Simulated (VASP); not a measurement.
# Tl (Fm-3m) in VASP: notebook

Runs on Tl. Level: PBE. Tasks: single point.

Everything below comes from runs of VASP 6.6.1. Logs are shortened: lines on timing, memory, paths and dates and some standing lists are left out, and cuts for length are marked.

### 1 The cell of the first run

The structure is cubic, space group Fm-3m (No. 225). Conventional cell: a = 4.894 Å, b = 4.894 Å, c = 4.894 Å, α = 90.00°, β = 90.00°, γ = 90.00°. Within 4.5 Å of Tl (site symmetry m-3m) lie 12 Tl at 3.46 Å.

### 2 Single point, PBE (volume scaled by 0.9405)

Input file INCAR:

```
PREC = Accurate
ENCUT = 520
EDIFF = 1E-6
ISMEAR = -1
SIGMA = 0.08
LREAL = F
LASPH = T
NELM = 100
ALGO = Normal
ISIF = 2
LWAVE = F
LCHARG = T
GGA = PE
LELF = T
LVHAR = T
NBANDS = 12
```

Input file KPOINTS:

```
regular mesh
0
Gamma
  14 14 14
```

Input file POSCAR:

```
Tl
1.0
    0.0000000000      2.4470200483      2.4470200483
    2.4470200483      0.0000000000      2.4470200483
    2.4470200483      2.4470200483      0.0000000000
Tl
1
Direct
    0.0000000000      0.0000000000      0.0000000000
```

Potentials or basis: VASP PAW PBE potentials, release 64 (Tl_d).

On the command line:

```bash
cat potpaw_PBE.64/Tl_d/POTCAR > POTCAR
mpirun -np 1 vasp_std > vasp.out
```

OUTCAR:

```text
PREC = Accurate
   ENCUT = 520
   EDIFF = 1E-6
   ISMEAR = -1
   LREAL = F
   LASPH = T
   NELM = 100
   ISIF = 2
   GGA = PE

 ion  position               nearest neighbor table
   1  0.000  0.000  0.000-

  LATTYP: Found a face centered cubic cell.
 ALAT       =     4.8940400966

  Lattice vectors:

 A1 = (   0.0000000000,   2.4470200483,   2.4470200483)
 A2 = (   2.4470200483,   0.0000000000,   2.4470200483)
 A3 = (   2.4470200483,   2.4470200483,   0.0000000000)

Analysis of symmetry for initial positions (statically):
=====================================================================
 Subroutine PRICEL returns:
 Original cell was already a primitive cell.

 Routine SETGRP: Setting up the symmetry group for a
 face centered cubic supercell.

 Subroutine GETGRP returns: Found 48 space group operations
 (whereof 48 operations were pure point group operations)
 out of a pool of 48 trial point group operations.

The static configuration has the point symmetry O_h .

Analysis of symmetry for dynamics (positions and initial velocities):
=====================================================================
 Subroutine PRICEL returns:
 Original cell was already a primitive cell.

 Routine SETGRP: Setting up the symmetry group for a
 face centered cubic supercell.

 Subroutine GETGRP returns: Found 48 space group operations
 (whereof 48 operations were pure point group operations)
 out of a pool of 48 trial point group operations.

The dynamic configuration has the point symmetry O_h .

 Subroutine INISYM returns: Found 48 space group operations
 (whereof 48 operations are pure point group operations),
 and found     1 'primitive' translations

----------------------------------------------------------------------------------------

                                     Primitive cell

  volume of cell :      29.3051

  direct lattice vectors                    reciprocal lattice vectors
     0.000000000  2.447020048  2.447020048    -0.204330161  0.204330161  0.204330161
     2.447020048  0.000000000  2.447020048     0.204330161 -0.204330161  0.204330161
     2.447020048  2.447020048  0.000000000     0.204330161  0.204330161 -0.204330161

  length of vectors
     3.460608940  3.460608940  3.460608940     0.353910220  0.353910220  0.353910220

  position of ions in fractional coordinates (direct lattice)
     0.000000000  0.000000000  0.000000000

  ion indices of the primitive-cell ions
   primitive index   ion index
                 1           1

----------------------------------------------------------------------------------------

 KPOINTS: regular mesh

Automatic generation of k-mesh.
 Grid dimensions read from file:
 generate k-points for:   14   14   14

 Generating k-lattice:

  Cartesian coordinates                     Fractional coordinates (reciprocal lattice)
    -0.014595011  0.014595011  0.014595011     0.071428571  0.000000000  0.000000000
     0.014595011 -0.014595011  0.014595011     0.000000000  0.071428571  0.000000000
     0.014595011  0.014595011 -0.014595011     0.000000000  0.000000000  0.071428571

  Length of vectors
     0.025279301  0.025279301  0.025279301

  Shift w.r.t. Gamma in fractional coordinates (k-lattice)
     0.000000000  0.000000000  0.000000000

 Subroutine IBZKPT returns following result:
 ===========================================

 Found    104 irreducible k-points:

 Following reciprocal coordinates:
            Coordinates               Weight
  0.000000  0.000000  0.000000      1.000000
  0.071429  0.000000  0.000000      8.000000
  0.142857  0.000000  0.000000      8.000000
  0.214286  0.000000  0.000000      8.000000
  0.285714  0.000000  0.000000      8.000000
  0.357143  0.000000  0.000000      8.000000
[... 16 lines left out ...]
  0.214286  0.142857  0.000000     24.000000
  0.285714  0.142857  0.000000     24.000000
 [... further k-points ...]
   k-points           NKPTS =    104   k-points in BZ     NKDIM =    104   number of bands    NBANDS=     12
   number of dos      NEDOS =    301   number of ions     NIONS =      1
   total plane-waves  NPLWV =  21952
   dimension x,y,z NGX =    28 NGY =   28 NGZ =   28
   dimension x,y,z NGXF=    56 NGYF=   56 NGZF=   56
   ions per type =               1
   NGX,Y,Z   is equivalent  to a cutoff of  13.45, 13.45, 13.45 a.u.
   NGXF,Y,Z  is equivalent  to a cutoff of  26.90, 26.90, 26.90 a.u.
 SYSTEM =  unknown system
   PREC   = accura    normal or accurate (medium, high low for compatibility)
   ISTART =      0    job   : 0-new  1-cont  2-samecut
   ICHARG =      2    charge: 1-file 2-atom 10-const
   ISPIN  =      1    spin polarized calculation?
   LNONCOLLINEAR =      F non collinear calculations
   LSORBIT =      F    spin-orbit coupling
   LASPH  =      T    aspherical Exc in radial PAW
   ENCUT  =  520.0 eV  38.22 Ry    6.18 a.u.   6.43  6.43  6.43*2*pi/ulx,y,z
   NELM   =    100;   NELMIN=  2; NELMDL= -5     # of ELM steps
   EDIFF  = 0.1E-05   stopping-criterion for ELM
   LREAL  =      F    real-space projection
   EDIFFG = 0.1E-04   stopping-criterion for IOM
   NSW    =      0    number of steps for IOM
   IBRION =     -1    ionic relax: 0-MD 1-quasi-New 2-CG
   NFREE  =      0    steps in history (QN), initial steepest desc. (CG)
   ISIF   =      2    stress and relaxation
   ISYM   =      2    0-nonsym 1-usesym 2-fastsym
   POTIM  = 0.5000    time-step for ionic-motion
   TEBEG  =    0.0;   TEEND  =   0.0 temperature during run
   PSTRESS=    0.0 pullay stress
   NELECT =      13.0000    total number of electrons
   NUPDOWN=      -1.0000    fix difference up-down
   EMIN   =  10.00;   EMAX   =-10.00  energy-range for DOS
   EFERMI =   0.00;   METHOD = LEGACY
   ISMEAR =    -1;   SIGMA  =   0.08  broadening in eV -4-tet -1-fermi 0-gaus
   EFERMI_NEDOS =   21; number of points for ismear=-14 and -15
   IALGO  =     38    algorithm
   IMIX   =      4    mixing-type and parameters
     AMIX     =   0.40;   BMIX     =  1.00
     AMIX_MAG =   1.60;   BMIX_MAG =  1.00
  volume/ion in A,a.u.               =      29.31       197.76
  Fermi-wavevector in a.u.,A,eV,Ry     =   1.248557  2.359431 21.210053  1.558895
  Thomas-Fermi vector in A             =   2.382638
   LORBIT       =      0    0 simple, 1 ext, 2 COOP (PROOUT), +10 PAW based schemes
   GGA     = PE    functional components
   LHFCALC =     F    Hartree Fock is set to
   AEXX    =    0.0000 exact exchange contribution
   IVDW    =     0    specifies the selected vdW correction
   LEPSILON=     F    determine dielectric tensor
   LRPA    =     F    only Hartree local field effects (RPA)
 non-spin polarized calculation
  energy-cutoff  :      520.00
  volume of cell :       29.31
 maximum number of plane-waves:       802
 NGX is ok and might be reduce to    28
   NGX = 13   NGY = 13   NGZ = 13

 number of electron      12.9999999 magnetization

 Free energy of the ion-electron system (eV)
  ---------------------------------------------------
  ext. energy  EPLUGINS =         0.00000000
  ---------------------------------------------------
  free energy    TOTEN  =        -2.20177365 eV

  energy without entropy =       -2.18895823  energy(sigma->0) =       -2.19536594

 E-fermi :   6.2899     XC(G=0): -10.0692

 val. band max:        6.2097369679   @ k =  -0.2857   0.5000   0.2143
 cond. band min:       6.3117903622   @ k =  -0.2857   0.4286   0.2143
 fundamental gap:      0.1020533943
 Fermi energy:         6.2898618276

 k-point     1 :       0.0000    0.0000    0.0000
  band No.  band energies     occupation
      1      -5.2582      2.00000
      2      -5.2582      2.00000
      3      -5.2582      2.00000
      4      -4.9989      2.00000
      5      -4.9989      2.00000
      6      -3.5592      2.00000
      7      16.3973      0.00000
      8      16.3973      0.00000
      9      16.3973      0.00000
     10      17.2384      0.00000
     11      20.3711      0.00000
     12      21.1921      0.00000

 k-point     2 :       0.0714    0.0000    0.0000
  band No.  band energies     occupation
      1      -5.2620      2.00000
      2      -5.2453      2.00000
      3      -5.2453      2.00000
      4      -5.0009      2.00000
      5      -5.0009      2.00000
      6      -3.4521      2.00000
      7      15.1071      0.00000
      8      16.2767      0.00000
      9      16.2767      0.00000
     10      17.1723      0.00000
     11      20.7140      0.00000
     12      21.3954      0.00000

 k-point     3 :       0.1429    0.0000    0.0000
  band No.  band energies     occupation
      1      -5.2779      2.00000
      2      -5.2157      2.00000
      3      -5.2157      2.00000
      4      -4.9990      2.00000
      5      -4.9990      2.00000
      6      -3.1242      2.00000
      7      12.8035      0.00000
      8      15.9607      0.00000
      9      15.9607      0.00000
     10      17.1219      0.00000
     11      20.6753      0.00000
     12      21.6742      0.00000
[... 286 lines left out ...]
 k-point    23 :       0.2143    0.1429    0.0000
  band No.  band energies     occupation
      1      -5.3453      2.00000
      2      -5.1383      2.00000
      3      -5.1231      2.00000
      4      -5.0964      2.00000
      5      -4.9323      2.00000
      6      -2.5764      2.00000
      7      12.1137      0.00000
      8      13.8484      0.00000
      9      14.3875      0.00000
     10      16.7075      0.00000
     11      17.5461      0.00000
     12      22.6717      0.00000

 k-point    24 :       0.2857    0.1429    0.0000
  band No.  band energies     occupation
      1      -5.3600      2.00000
      2      -5.1688      2.00000
      3      -5.1091      2.00000
      4      -5.0603      2.00000
      5      -4.8806      2.00000
      6      -1.9436      2.00000
      7       9.8799      0.00000
      8      13.3863      0.00000
      9      13.8920      0.00000
     10      16.3778      0.00000
     11      18.2323      0.00000
     12      22.3783      0.00000

 [... further k-points ...]

------------------------ aborting loop because EDIFF is reached ----------------------------------------

  FORCE on cell =-STRESS in cart. coord.  units (eV):
  Direction    XX          YY          ZZ          XY          YZ          ZX
  --------------------------------------------------------------------------------------
  -------------------------------------------------------------------------------------
  Total        0.3495326      0.3495326      0.3495326      0.0000000     -0.0000000     -0.0000000
  in kB       19.1097786     19.1097786     19.1097786      0.0000000     -0.0000000     -0.0000000
  external PRESSURE =      19.1097786 kB  Pullay stress =       0.0000000 kB

 VOLUME and BASIS-vectors are now :
 -----------------------------------------------------------------------------
  energy-cutoff  :      520.00
  volume of cell :       29.31
      direct lattice vectors                 reciprocal lattice vectors
     0.000000000  2.447020048  2.447020048    -0.204330161  0.204330161  0.204330161
     2.447020048  0.000000000  2.447020048     0.204330161 -0.204330161  0.204330161
     2.447020048  2.447020048  0.000000000     0.204330161  0.204330161 -0.204330161

 POSITION                                       TOTAL-FORCE (eV/Angst)
 -----------------------------------------------------------------------------------
      0.00000      0.00000      0.00000        -0.000000     -0.000000      0.000000
 -----------------------------------------------------------------------------------
    total drift:                               -0.000000     -0.000000     -0.000000

  FREE ENERGIE OF THE ION-ELECTRON SYSTEM (eV)
  ---------------------------------------------------
  free  energy   TOTEN  =        -2.2017736477 eV

  energy  without entropy=       -2.1889582315  energy(sigma->0) =       -2.19536594
```

Run time: 69 s. Hardware: 1 thread of AMD EPYC 7R13, shared host; peak memory 0.15 GiB.

Results:

- Free energy: -2.2018 eV
- Pressure: 1.9 GPa

Caveat: spin-orbit coupling is left out, which moves the levels of the heavy elements.

### 3 Single point, PBE (volume scaled by 0.97)

Input file INCAR:

```
  PREC = Accurate
  ENCUT = 520
  EDIFF = 1E-6
  ISMEAR = -1
  SIGMA = 0.08
  LREAL = False
  LASPH = True
  NELM = 80
  ALGO = Normal
  ISIF = 2
  LWAVE = False
  LCHARG = False
  GGA = PE
  NBANDS = 12
```

Input file KPOINTS:

```
Automatic mesh
0
Gamma
  14 14 14
```

Input file POSCAR:

```
Tl
1.0
    0.0000000000      2.4723417663      2.4723417663
    2.4723417663      0.0000000000      2.4723417663
    2.4723417663      2.4723417663      0.0000000000
Tl
1
Direct
    0.0000000000      0.0000000000      0.0000000000
```

Potentials or basis: VASP PAW PBE potentials, release 64 (Tl_d).

On the command line:

```bash
cat potpaw_PBE.64/Tl_d/POTCAR > POTCAR
mpirun -np 1 vasp_std > vasp.out
```

It took 71 s on 1 thread of AMD EPYC 7R13, shared host; peak memory 0.15 GiB.

The run converged. Its results:

* Free energy: -2.2101 eV
* Pressure: 0.9 GPa

Levels at points of the mesh, in eV from the Fermi level:
```tsv
k point	band 4	band 5	band 6	band 7	band 8	band 9
(0.00, 0.00, 0.00)	-11.28	-11.28	-9.65	9.84	9.84	9.84
(0.50, 0.00, 0.00)	-11.06	-11.06	-5.31	-2.66	7.88	7.88
(0.50, 0.50, 0.00)	-11.00	-11.00	-3.71	-1.63	3.97	3.97
```

Caveat: spin-orbit coupling is left out, which moves the levels of the heavy elements.
